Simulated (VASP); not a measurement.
Crystal: Co2Si6Ni.

```xyz
9
Lattice="3.6817 0.0082 -0.0453 -1.8337 3.2276 0.0439 -0.1115 0.0605 9.1621" Properties=species:S:1:pos:R:3 pbc="T T T"
Co    1.8015    1.1843    7.6720
Co   -0.0745    2.2179    1.6215
Si   -0.0587    0.0318    6.9898
Si   -0.0692    2.2062    3.7835
Si    1.7785    1.1463    0.7612
Si    1.8007    1.1263    5.2894
Si   -0.0117   -0.0272    2.2041
Si   -0.0589    2.1587    8.3107
Ni   -0.0657   -0.0643    4.5932
```

- Program: VASP 6.6.1
- Task: relaxation of cell and atoms
- Functional: PBE
- Potentials or basis: VASP PAW PBE potentials, release 64 (Co, Si, Ni)
- Cutoff: 600 eV
- k mesh: 6 × 6 × 4
- Occupations: gaussian, width 0.2 eV
- Spin: no spin polarisation

At the start: pressure 16.0 GPa; volume 12.11 Å³/atom.

Task: Where does the relaxation end?

Result: Over 19 steps the energy falls by 101.6 meV/atom and the volume is 12.94 Å³/atom (+6.9 %); space group P1 (No. 1, to 0.1 Å) before, P-3m1 (No. 164, to 0.1 Å).

The path:
```
step  energy change (eV)  largest force (eV/Å)  pressure (GPa)  volume (Å³)
   1              0.0000                2.1285           15.97       108.99
   2             -0.2554                0.2954          -12.94       129.10
   3             -0.7671                0.7790           -3.11       119.04
   4             -0.7676                0.7999           -2.85       118.82
   5             -0.8687                0.3252            0.18       116.41
   6             -0.8712                0.2830            0.72       115.99
   7             -0.8910                0.2251            0.02       116.48
   8             -0.8971                0.2578           -0.66       116.94
   9             -0.9084                0.1434            0.25       116.29
  10             -0.9087                0.1204            0.43       116.17
  11             -0.9113                0.0643           -0.36       116.71
  12             -0.9113                0.0643           -0.30       116.66
  13             -0.9127                0.0505            0.04       116.41
  14             -0.9127                0.0617            0.16       116.33
  15             -0.9135                0.0447           -0.01       116.46
  16             -0.9137                0.0579           -0.16       116.56
  17             -0.9143                0.0329            0.01       116.44
  18             -0.9144                0.0355            0.14       116.35
  19             -0.9147                0.0207           -0.03       116.47
```

Final structure:
```xyz
9
Lattice="3.7908 0.0016 -0.0012 -1.8939 3.2842 0.0013 -0.0065 0.0032 9.3525" Properties=species:S:1:pos:R:3 pbc="T T T"
Co    1.8925    1.0998    7.7845
Co   -0.0017    2.1930    1.5679
Si   -0.0031    0.0025    7.0584
Si   -0.0017    2.1873    3.8519
Si    1.8944    1.0979    0.7543
Si    1.8915    1.0953    5.5023
Si    3.7881    0.0041    2.2943
Si   -0.0040    2.1945    8.5965
Ni    1.8937    3.2850    4.6758
```

Caveat: the run has no spin polarisation.

Run time: the PBE cell relaxation behind this (9 atoms in its input) took 49 min (wall time) on one MPI rank of Intel Xeon 6975P-C (Granite Rapids). The command was `mpirun -np 1 vasp_std > vasp.out`. The host was shared with other jobs, which can slow a run.
